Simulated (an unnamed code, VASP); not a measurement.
## Si3N4 in VASP and in the unnamed code

INCAR

```
SYSTEM = Si3N4
  PREC = Accurate
  ENCUT = 520
  EDIFF = 1E-6
  ISMEAR = -1
  SIGMA = 0.02
  LREAL = .False.
  LASPH = .True.
  NELM = 60
  ALGO = Normal
  ISIF = 2
  LWAVE = .False.
  LCHARG = .False.
  GGA = PE
  IBRION = 2
  NSW = 80
  EDIFFG = -0.02
  KPAR = 4
```

Contents of KPOINTS:

```
regular mesh
0
Gamma
  4 4 10
  0 0 0
```

POSCAR

```
Si3N4
1.0
    7.6949456720      0.0000000000      0.0000000000
   -3.8474728360      6.6640184327      0.0000000000
    0.0000000000      0.0000000000      2.9404925377
Si N
6 8
Direct
    0.7673199111      0.1735618873      0.3256358183
    0.5937580238      0.7673199111      0.8256358183
    0.8264381127      0.5937580238      0.3256358183
    0.2326800889      0.8264381127      0.8256358183
    0.4062419762      0.2326800889      0.3256358183
    0.1735618873      0.4062419762      0.8256358183
    0.0293608826      0.3297475828      0.3256531520
    0.6996132998      0.0293608826      0.8256531520
    0.6702524172      0.6996132998      0.3256531520
    0.9706391174      0.6702524172      0.8256531520
    0.3003867002      0.9706391174      0.3256531520
    0.3297475828      0.3003867002      0.8256531520
    0.3333333333      0.6666666667     -0.1744669108
    0.6666666667      0.3333333333      0.3255330892
```

Input for the unnamed code:

```yaml
crystal:
  lattice:
    - [7.694945672, 0.0, 0.0]
    - [-3.847472836, 6.6640184327, 0.0]
    - [0.0, 0.0, 2.9404925377]
  atoms:
    - { symbol: Si, position: [0.7673199111, 0.1735618873, 0.3256358183] }
    - { symbol: Si, position: [0.5937580238, 0.7673199111, 0.8256358183] }
    - { symbol: Si, position: [0.8264381127, 0.5937580238, 0.3256358183] }
    - { symbol: Si, position: [0.2326800889, 0.8264381127, 0.8256358183] }
    - { symbol: Si, position: [0.4062419762, 0.2326800889, 0.3256358183] }
    - { symbol: Si, position: [0.1735618873, 0.4062419762, 0.8256358183] }
    - { symbol: "N", position: [0.0293608826, 0.3297475828, 0.325653152] }
    - { symbol: "N", position: [0.6996132998, 0.0293608826, 0.825653152] }
    - { symbol: "N", position: [0.6702524172, 0.6996132998, 0.325653152] }
    - { symbol: "N", position: [0.9706391174, 0.6702524172, 0.825653152] }
    - { symbol: "N", position: [0.3003867002, 0.9706391174, 0.325653152] }
    - { symbol: "N", position: [0.3297475828, 0.3003867002, 0.825653152] }
    - { symbol: "N", position: [0.3333333333, 0.6666666667, -0.1744669108] }
    - { symbol: "N", position: [0.6666666667, 0.3333333333, 0.3255330892] }
kpoints:
  mp_grid: { grid: [4, 4, 10] }
scf:
  occupations: { method: fermi_dirac, width: 0.02 }
hamiltonian:
  xc: pbe
  pseudopotentials: { kind: paw }
output:
  forces: true
  stress: true
  populations: true
  efg:
    quadrupole_moments_barn: { "N": 0.02044 }
    contact_densities: true
relax:
  f_tol: 0.02
  max_steps: 60
```

Change from the starting cell: volume scaled by 1.04, ions relaxed.

Alike in both runs: task relaxation of the atoms; functional PBE; k mesh 4 × 4 × 10; occupations fermi-dirac, width 0.02 eV; no spin polarisation.

|  | VASP | unnamed code |
| --- | --- | --- |
| version | VASP 6.6.1 | unnamed code |
| potentials or method | VASP PAW PBE potentials, release 64 (Si, N) | plane-wave PAW, scalar-relativistic |
| plane-wave cutoff (eV) | 520 | 420 |
| valence electrons in the cell | 64 | 64 |

The unnamed code gave:

```
gap on the k mesh at the Fermi level, each at its own relaxed structure (eV) : 4.20
```

Problem. Which values does VASP return?

Solution. gap on the k mesh at the Fermi level, each at its own relaxed structure (eV): 4.19.

The unnamed code's warnings: stress scf threshold loose.

Run times:

- unnamed code: 14 s of wall time on 4 threads of an Arm Neoverse V1, started by `dft run input.yaml --threads 4 --pin off --max-ram 8192MiB --backend cpu --events-out ev --progress --plain --runs-dir out`.

Each run was timed once on a host shared with other jobs, which can slow it. The unnamed code's time covers its whole relaxation, of 3 steps. The unnamed code was a development build. These times show the scale of the cost.
